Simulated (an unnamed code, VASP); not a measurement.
CdSe in VASP and in the unnamed code

```
Cd Se
1.0
     0.00000    2.68928    2.68928
     2.68928    0.00000    2.68928
     2.68928    2.68928    0.00000
Cd Se
1 1
Direct
  0.00000 0.00000 0.00000
  0.50000 0.50000 0.50000
```

Alike in both runs: task relaxation of cell and atoms; functional PBE; k mesh 14 × 14 × 14; occupations fermi-dirac, width 0.1 eV; no spin polarisation.

|  | VASP | unnamed code |
| --- | --- | --- |
| version | VASP 6.6.1 | unnamed code |
| potentials or method | VASP PAW PBE potentials, release 64 (Cd, Se) | PAW with the unnamed code's default frozen-core files, scalar-relativistic |
| plane-wave cutoff (eV) | 600 | 420 |
| valence electrons in the cell | 18 | 36 |

```csv
,VASP,unnamed code,unnamed code less VASP
relaxed volume (Å³/atom),23.73,23.63,-0.109
relaxed length of the cell vector where the two differ most in proportion (Å),4.064,4.058,-0.0062
```

VASP's potentials hold 18 valence electrons a cell and the unnamed code's 36, so a difference there can come from the potentials and not from the codes.

Noted on VASP's run: the volume moved by over 15 %.

Time and hardware:

|  | VASP | unnamed code |
| --- | --- | --- |
| wall time | not given | 14 s |
| run on | 1 core | 1 thread |
| processor | AMD EPYC 7R13 (Zen 3) | Intel Xeon Platinum 8488C (Sapphire Rapids) |
| launch command | `mpirun -np 1 vasp_std > vasp.out` | `dft run input.yaml --threads 1 --pin off --max-ram 2048MiB --backend cpu --events-out ev --progress --plain --runs-dir out` |

Each run was timed once on a host shared with other jobs, which can slow it. The unnamed code's time covers its whole relaxation, of 5 steps. The unnamed code was a development build.
